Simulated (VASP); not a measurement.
# Ti3Al5 (P4/mmm) in VASP: further runs

Runs on Ti3Al5. Level: r2SCAN. Tasks: single point.

Program: VASP 6.6.1. These are calculated values, not measurements. Logs are shortened: lines on timing, memory, paths and dates and some standing lists are left out, and cuts for length are marked.

## (1) The cell of the first run

The structure is tetragonal, space group P4/mmm (No. 123). Conventional cell: a = 3.736 Å, b = 3.736 Å, c = 7.978 Å, α = 90.00°, β = 90.00°, γ = 90.00°. Within 3.5 Å of Ti (site symmetry 4/mmm) lie 4 Ti at 2.64 Å and 8 Al at 2.74 Å. Within 3.5 Å of Ti (site symmetry 4/mmm) lie 12 Al at 2.64 to 2.73 Å. Ti (site symmetry 4/mmm) has 4 Ti at 2.64 Å and 8 Al at 2.74 Å within 3.5 Å. Al (site symmetry 2mm) has 6 Al at 2.64 to 2.73 Å and 6 Ti at 2.73 to 2.74 Å within 3.5 Å. Al (site symmetry 4/mmm) has 4 Ti at 2.64 Å and 8 Al at 2.73 Å within 3.5 Å.

## (2) Single point, r2SCAN (13.92 Å³/atom)

POSCAR

```
Ti3Al5
1.0
    3.7355669210      0.0000000000      0.0000000000
    0.0000000000      3.7355669210      0.0000000000
    0.0000000000      0.0000000000      7.9780712188
Ti Al
3 5
Direct
    0.0000000000      0.0000000000      0.5000000000
    0.5000000000      0.5000000000      0.0000000000
    0.5000000000      0.5000000000      0.5000000000
    0.0000000000      0.5000000000      0.2494874054
    0.0000000000      0.5000000000      0.7505125946
    0.5000000000      0.0000000000      0.2494874054
    0.5000000000      0.0000000000      0.7505125946
    0.0000000000      0.0000000000      0.0000000000
```

INCAR.step1

```
SYSTEM = Ti3Al5
ALGO = Normal
EDIFF = 1E-4
ENCUT = 520
GGA = PE
ISMEAR = 0
LASPH = .True.
LCHARG = .False.
LREAL = .False.
LWAVE = .True.
NBANDS = 36
NELM = 80
PREC = Accurate
SIGMA = 0.1
```

INCAR.step2

```
SYSTEM = Ti3Al5
ALGO = Normal
EDIFF = 1E-6
ENCUT = 520
ISIF = 2
ISMEAR = 0
ISTART = 1
LASPH = .True.
LCHARG = .True.
LELF = .True.
LMIXTAU = .True.
LREAL = .False.
LVHAR = .True.
LWAVE = .False.
METAGGA = R2SCAN
NBANDS = 36
NELM = 80
PREC = Accurate
SIGMA = 0.1
```

KPOINTS

```
k-points
0
Gamma
  10 10 4
  0 0 0
```

Potentials or basis: VASP PAW PBE potentials, release 64 (Ti_sv, Al).

Started as:

```console
> cat potpaw_PBE.64/Ti_sv/POTCAR potpaw_PBE.64/Al/POTCAR > POTCAR
> cp INCAR.step1 INCAR
> mpirun -np 1 vasp_std > vasp.out
> cp INCAR.step2 INCAR
> mpirun -np 1 vasp_std > vasp.out
```

OUTCAR:

```text
SYSTEM = Ti3Al5
   EDIFF = 1E-6
   ENCUT = 520
   ISIF = 2
   ISMEAR = 0
   ISTART = 1
   LASPH = .True.
   LREAL = .False.
   METAGGA = R2SCAN
   NELM = 80
   PREC = Accurate

 ion  position               nearest neighbor table
   1  0.000  0.000  0.500-   3 2.64   3 2.64   3 2.64   3 2.64   5 2.74   7 2.74   7 2.74   5 2.74
                             6 2.74   6 2.74   4 2.74   4 2.74
   2  0.500  0.500  0.000-   8 2.64   8 2.64   8 2.64   8 2.64   6 2.73   4 2.73   4 2.73   6 2.73
                             7 2.73   5 2.73   7 2.73   5 2.73
   3  0.500  0.500  0.500-   1 2.64   1 2.64   1 2.64   1 2.64   7 2.74   7 2.74   5 2.74   5 2.74
                             6 2.74   4 2.74   6 2.74   4 2.74
   4  0.000  0.500  0.249-   6 2.64   6 2.64   6 2.64   6 2.64   8 2.73   2 2.73   8 2.73   2 2.73
                             1 2.74   3 2.74   1 2.74   3 2.74
   5  0.000  0.500  0.751-   7 2.64   7 2.64   7 2.64   7 2.64   8 2.73   2 2.73   8 2.73   2 2.73
                             1 2.74   3 2.74   1 2.74   3 2.74
   6  0.500  0.000  0.249-   4 2.64   4 2.64   4 2.64   4 2.64   2 2.73   8 2.73   8 2.73   2 2.73
                             1 2.74   1 2.74   3 2.74   3 2.74
   7  0.500  0.000  0.751-   5 2.64   5 2.64   5 2.64   5 2.64   2 2.73   8 2.73   8 2.73   2 2.73
                             1 2.74   1 2.74   3 2.74   3 2.74
   8  0.000  0.000  0.000-   2 2.64   2 2.64   2 2.64   2 2.64   4 2.73   6 2.73   6 2.73   4 2.73
                             5 2.73   7 2.73   7 2.73   5 2.73

  LATTYP: Found a simple tetragonal cell.
 ALAT       =     3.7355669210
 C/A-ratio  =     2.1357056071

  Lattice vectors:

 A1 = (   3.7355669210,   0.0000000000,   0.0000000000)
 A2 = (   0.0000000000,   3.7355669210,   0.0000000000)
 A3 = (   0.0000000000,   0.0000000000,   7.9780712188)

Analysis of symmetry for initial positions (statically):
=====================================================================
 Subroutine PRICEL returns:
 Original cell was already a primitive cell.

 Routine SETGRP: Setting up the symmetry group for a
 simple tetragonal supercell.

 Subroutine GETGRP returns: Found 16 space group operations
 (whereof 16 operations were pure point group operations)
 out of a pool of 16 trial point group operations.

The static configuration has the point symmetry D_4h.

Analysis of symmetry for dynamics (positions and initial velocities):
=====================================================================
 Subroutine PRICEL returns:
 Original cell was already a primitive cell.

[... 126 lines left out ...]
   ISYM   =      2    0-nonsym 1-usesym 2-fastsym
   POTIM  = 0.5000    time-step for ionic-motion
   TEBEG  =    0.0;   TEEND  =   0.0 temperature during run
   PSTRESS=    0.0 pullay stress
   NELECT =      51.0000    total number of electrons
   NUPDOWN=      -1.0000    fix difference up-down
   EMIN   =  10.00;   EMAX   =-10.00  energy-range for DOS
   EFERMI =   0.00;   METHOD = LEGACY
   ISMEAR =     0;   SIGMA  =   0.10  broadening in eV -4-tet -1-fermi 0-gaus
   EFERMI_NEDOS =   21; number of points for ismear=-14 and -15
   IALGO  =     38    algorithm
   IMIX   =      4    mixing-type and parameters
     AMIX     =   0.40;   BMIX     =  1.00
     AMIX_MAG =   1.60;   BMIX_MAG =  1.00
  volume/ion in A,a.u.               =      13.92        93.91
  Fermi-wavevector in a.u.,A,eV,Ry     =   1.262005  2.384845 21.669425  1.592658
  Thomas-Fermi vector in A             =   2.395436
   LORBIT       =      0    0 simple, 1 ext, 2 COOP (PROOUT), +10 PAW based schemes
   METAGGA = R2SCAN    functional components
   LHFCALC =     F    Hartree Fock is set to
   AEXX    =    0.0000 exact exchange contribution
   IVDW    =     0    specifies the selected vdW correction
   LEPSILON=     F    determine dielectric tensor
   LRPA    =     F    only Hartree local field effects (RPA)
 non-spin polarized calculation
 Gauss-broadening in eV      SIGMA  =   0.10
  energy-cutoff  :      520.00
  volume of cell :      111.33
 maximum number of plane-waves:      3026
 NGX is ok and might be reduce to    28

 number of electron      50.9999992 magnetization

 Free energy of the ion-electron system (eV)
  ---------------------------------------------------
  ext. energy  EPLUGINS =         0.00000000
  ---------------------------------------------------
  free energy    TOTEN  =       -75.23018797 eV

  energy without entropy =      -75.20722810  energy(sigma->0) =      -75.21870803

 E-fermi :   9.9154     XC(G=0): -12.3144

 val. band max:        9.9144145665   @ k =   0.4000   0.0000   0.0000
 cond. band min:       9.9164573493   @ k =   0.1000   0.1000   0.2500
 fundamental gap:      0.0020427828
 Fermi energy:         9.9153828129

 k-point     1 :       0.0000    0.0000    0.0000
  band No.  band energies     occupation
      1     -48.7745      2.00000
      2     -48.6997      2.00000
      3     -48.2872      2.00000
      4     -24.1394      2.00000
      5     -24.1394      2.00000
      6     -24.1240      2.00000
[... 925 lines left out ...]
     35      13.9811      0.00000
     36      14.2070      0.00000

 [... further k-points ...]

------------------------ aborting loop because EDIFF is reached ----------------------------------------

  FORCE on cell =-STRESS in cart. coord.  units (eV):
  Direction    XX          YY          ZZ          XY          YZ          ZX
  --------------------------------------------------------------------------------------
  -------------------------------------------------------------------------------------
  Total       13.4045270     13.4045270     13.3856382      0.0000000     -0.0000000      0.0000000
  in kB      192.9083938    192.9083938    192.6365596      0.0000000     -0.0000000      0.0000000
  external PRESSURE =     192.8177824 kB  Pullay stress =       0.0000000 kB

 VOLUME and BASIS-vectors are now :
 -----------------------------------------------------------------------------
  energy-cutoff  :      520.00
  volume of cell :      111.33
      direct lattice vectors                 reciprocal lattice vectors
     3.735566921  0.000000000  0.000000000     0.267696984  0.000000000  0.000000000
     0.000000000  3.735566921  0.000000000     0.000000000  0.267696984  0.000000000
     0.000000000  0.000000000  7.978071219     0.000000000  0.000000000  0.125343579

 POSITION                                       TOTAL-FORCE (eV/Angst)
 -----------------------------------------------------------------------------------
      0.00000      0.00000      3.98904         0.000000      0.000000      0.000000
      1.86778      1.86778      0.00000         0.000000      0.000000      0.000000
      1.86778      1.86778      3.98904         0.000000      0.000000      0.000000
      0.00000      1.86778      1.99043         0.000000      0.000000     -0.016098
      0.00000      1.86778      5.98764         0.000000     -0.000000      0.016098
      1.86778      0.00000      1.99043        -0.000000      0.000000     -0.016098
      1.86778      0.00000      5.98764         0.000000      0.000000      0.016098
      0.00000      0.00000      0.00000         0.000000      0.000000      0.000000
 -----------------------------------------------------------------------------------
    total drift:                                0.000000      0.000000     -0.000000

  FREE ENERGIE OF THE ION-ELECTRON SYSTEM (eV)
  ---------------------------------------------------
  free  energy   TOTEN  =       -75.2301879669 eV

  energy  without entropy=      -75.2072281019  energy(sigma->0) =      -75.21870803
```

OSZICAR.step1:

```text
N       E                     dE             d eps       ncg     rms          rms(c)
DAV:   1     0.552357133046E+03    0.55236E+03   -0.23141E+04  4552   0.148E+03
DAV:   2     0.191092451752E+02   -0.53325E+03   -0.51778E+03  4552   0.460E+02
DAV:   3    -0.411438053780E+02   -0.60253E+02   -0.58625E+02  7248   0.134E+02
DAV:   4    -0.485698766230E+02   -0.74261E+01   -0.73303E+01  7016   0.394E+01
DAV:   5    -0.489144348295E+02   -0.34456E+00   -0.34431E+00  6544   0.793E+00    0.202E+01
DAV:   6    -0.452416563710E+02    0.36728E+01   -0.40783E+01  6468   0.412E+01    0.822E+00
DAV:   7    -0.451466818414E+02    0.94975E-01   -0.15453E+01  6076   0.249E+01    0.764E+00
DAV:   8    -0.445183048074E+02    0.62838E+00   -0.26801E+00  6108   0.115E+01    0.440E+00
DAV:   9    -0.444564333230E+02    0.61871E-01   -0.69291E-01  6508   0.561E+00    0.168E+00
DAV:  10    -0.444918975067E+02   -0.35464E-01   -0.45483E-01  6364   0.533E+00    0.188E+00
DAV:  11    -0.444455780430E+02    0.46319E-01   -0.15841E-01  6120   0.393E+00    0.440E-01
DAV:  12    -0.444472770433E+02   -0.16990E-02   -0.14741E-02  5740   0.872E-01    0.117E-01
DAV:  13    -0.444473220610E+02   -0.45018E-04   -0.57318E-04  6556   0.154E-01
   1 F= -.44447322E+02 E0= -.44434763E+02  d E =-.251187E-01
```

Wall time 24 min (1 thread of Intel Xeon 8259CL, shared host); peak memory 0.35 GiB.

Results:

```yaml
Free_energy: -75.2302 eV
Pressure: 19.3 GPa
Largest_force: 0.016 eV/Å
Band_gap_on_the_k_mesh: zero (an odd number of electrons rules out a gap without spin polarisation)
```

Forces on the atoms (eV/Å):
```
Ti   0.000  0.000  0.000
Ti   0.000  0.000  0.000
Ti   0.000  0.000  0.000
Al   0.000  0.000 -0.016
Al   0.000  0.000  0.016
Al   0.000  0.000 -0.016
Al   0.000  0.000  0.016
Al   0.000  0.000  0.000
```

Caveat: the cell stands under pressure; the PAW data sets were made with another functional, which shifts forces and pressure a little.

## (3) Single point, r2SCAN (14.39 Å³/atom)

This run uses another cell than the first one, of 14.39 Å³/atom.

POSCAR

```
Ti3Al5
1.0
    3.7776033199      0.0000000000      0.0000000000
    0.0000000000      3.7776033199      0.0000000000
    0.0000000000      0.0000000000      8.0674627392
Ti Al
3 5
Direct
    0.0000000000      0.0000000000      0.5000000000
    0.5000000000      0.5000000000      0.0000000000
    0.5000000000      0.5000000000      0.5000000000
    0.0000000000      0.5000000000      0.2499041397
    0.0000000000      0.5000000000      0.7500958603
    0.5000000000      0.0000000000      0.2499041397
    0.5000000000      0.0000000000      0.7500958603
    0.0000000000      0.0000000000      0.0000000000
```

INCAR.step1

```
SYSTEM = Ti3Al5
  PREC = Accurate
  ENCUT = 520
  ISMEAR = 0
  SIGMA = 0.1
  LREAL = .FALSE.
  LASPH = .TRUE.
  NELM = 60
  NBANDS = 36
  GGA = PE
  ALGO = Normal
  EDIFF = 1E-4
  LWAVE = .TRUE.
  LCHARG = .FALSE.
```

INCAR.step2

```
SYSTEM = Ti3Al5
  PREC = Accurate
  ENCUT = 520
  EDIFF = 1E-6
  ISMEAR = 0
  SIGMA = 0.1
  LREAL = .FALSE.
  LASPH = .TRUE.
  NELM = 60
  ALGO = Normal
  ISIF = 2
  LWAVE = .FALSE.
  LCHARG = .TRUE.
  METAGGA = R2SCAN
  LMIXTAU = .TRUE.
  LELF = .TRUE.
  LVHAR = .TRUE.
  NBANDS = 36
  ISTART = 1
```

KPOINTS

```
Automatic mesh
0
G
  10 10 4
  0 0 0
```

Potentials or basis: VASP PAW PBE potentials, release 64 (Ti_sv, Al).

Started as:

```console
> cat potpaw_PBE.64/Ti_sv/POTCAR potpaw_PBE.64/Al/POTCAR > POTCAR
> cp INCAR.step1 INCAR
> mpirun -np 1 vasp_std > vasp.out
> cp INCAR.step2 INCAR
> mpirun -np 1 vasp_std > vasp.out
```

OUTCAR:

```text
SYSTEM = Ti3Al5
   PREC = Accurate
   ENCUT = 520
   EDIFF = 1E-6
   ISMEAR = 0
   LREAL = .FALSE.
   LASPH = .TRUE.
   NELM = 60
   ISIF = 2
   METAGGA = R2SCAN
   ISTART = 1

 ion  position               nearest neighbor table
   1  0.000  0.000  0.500-   3 2.67   3 2.67   3 2.67   3 2.67   7 2.76   4 2.76   4 2.76   5 2.76
                             5 2.76   6 2.76   7 2.76   6 2.76
   2  0.500  0.500  0.000-   8 2.67   8 2.67   8 2.67   8 2.67   4 2.76   6 2.76   7 2.76   5 2.76
                             4 2.76   5 2.76   6 2.76   7 2.76
   3  0.500  0.500  0.500-   1 2.67   1 2.67   1 2.67   1 2.67   7 2.76   4 2.76   6 2.76   7 2.76
                             5 2.76   4 2.76   5 2.76   6 2.76
   4  0.000  0.500  0.250-   6 2.67   6 2.67   6 2.67   6 2.67   8 2.76   2 2.76   8 2.76   2 2.76
                             1 2.76   3 2.76   1 2.76   3 2.76
   5  0.000  0.500  0.750-   7 2.67   7 2.67   7 2.67   7 2.67   8 2.76   2 2.76   8 2.76   2 2.76
                             1 2.76   3 2.76   1 2.76   3 2.76
   6  0.500  0.000  0.250-   4 2.67   4 2.67   4 2.67   4 2.67   2 2.76   8 2.76   8 2.76   2 2.76
                             1 2.76   1 2.76   3 2.76   3 2.76
   7  0.500  0.000  0.750-   5 2.67   5 2.67   5 2.67   5 2.67   2 2.76   8 2.76   8 2.76   2 2.76
                             1 2.76   1 2.76   3 2.76   3 2.76
[... 213 lines left out ...]
      6     -24.5569      2.00000
[... 925 lines left out ...]
     35      13.4627      0.00000
     36      13.6287      0.00000

 [... further k-points ...]

------------------------ aborting loop because EDIFF is reached ----------------------------------------

  FORCE on cell =-STRESS in cart. coord.  units (eV):
  Direction    XX          YY          ZZ          XY          YZ          ZX
  --------------------------------------------------------------------------------------
  -------------------------------------------------------------------------------------
  Total        9.6013452      9.6013452      9.5818815      0.0000000     -0.0000000      0.0000000
  in kB      133.6204700    133.6204700    133.3495975      0.0000000     -0.0000000      0.0000000
  external PRESSURE =     133.5301792 kB  Pullay stress =       0.0000000 kB

 VOLUME and BASIS-vectors are now :
 -----------------------------------------------------------------------------
  energy-cutoff  :      520.00
  volume of cell :      115.13
      direct lattice vectors                 reciprocal lattice vectors
     3.777603320  0.000000000  0.000000000     0.264718107  0.000000000  0.000000000
     0.000000000  3.777603320  0.000000000     0.000000000  0.264718107  0.000000000
     0.000000000  0.000000000  8.067462739     0.000000000  0.000000000  0.123954709

 POSITION                                       TOTAL-FORCE (eV/Angst)
 -----------------------------------------------------------------------------------
      0.00000      0.00000      4.03373        -0.000000      0.000000      0.000000
      1.88880      1.88880      0.00000        -0.000000      0.000000      0.000000
      1.88880      1.88880      4.03373        -0.000000      0.000000      0.000000
      0.00000      1.88880      2.01609        -0.000000      0.000000     -0.014743
      0.00000      1.88880      6.05137         0.000000     -0.000000      0.014743
      1.88880      0.00000      2.01609         0.000000      0.000000     -0.014743
      1.88880      0.00000      6.05137         0.000000      0.000000      0.014743
      0.00000      0.00000      0.00000        -0.000000      0.000000      0.000000
 -----------------------------------------------------------------------------------
    total drift:                                0.000000      0.000000      0.000000

  FREE ENERGIE OF THE ION-ELECTRON SYSTEM (eV)
  ---------------------------------------------------
  free  energy   TOTEN  =       -75.6166803536 eV

  energy  without entropy=      -75.5935866649  energy(sigma->0) =      -75.60513351
```

OUTCAR.step1:

```text
SYSTEM = Ti3Al5
   PREC = Accurate
   ENCUT = 520
   ISMEAR = 0
   LREAL = .FALSE.
   LASPH = .TRUE.
[... 1189 lines left out ...]
      1.88880      0.00000      2.01609         0.000000      0.000000      0.043871
      1.88880      0.00000      6.05137         0.000000      0.000000     -0.043871
      0.00000      0.00000      0.00000         0.000000     -0.000000      0.000000
 -----------------------------------------------------------------------------------
    total drift:                                0.000000      0.000000      0.000000

  FREE ENERGIE OF THE ION-ELECTRON SYSTEM (eV)
  ---------------------------------------------------
  free  energy   TOTEN  =       -44.8640490864 eV

  energy  without entropy=      -44.8386282033  energy(sigma->0) =      -44.85133864
```

Wall time 26 min (1 thread of Intel Xeon 8259CL, shared host); peak memory 0.36 GiB.

Results:

* Free energy: -75.6167 eV
* Pressure: 13.4 GPa
* Largest force: 0.015 eV/Å
* Band gap on the k mesh: zero (an odd number of electrons rules out a gap without spin polarisation)

Forces on the atoms (eV/Å):
```
Ti   0.000  0.000  0.000
Ti   0.000  0.000  0.000
Ti   0.000  0.000  0.000
Al   0.000  0.000 -0.015
Al   0.000  0.000  0.015
Al   0.000  0.000 -0.015
Al   0.000  0.000  0.015
Al   0.000  0.000  0.000
```

Caveat: the cell stands under pressure; the PAW data sets were made with another functional, which shifts forces and pressure a little.
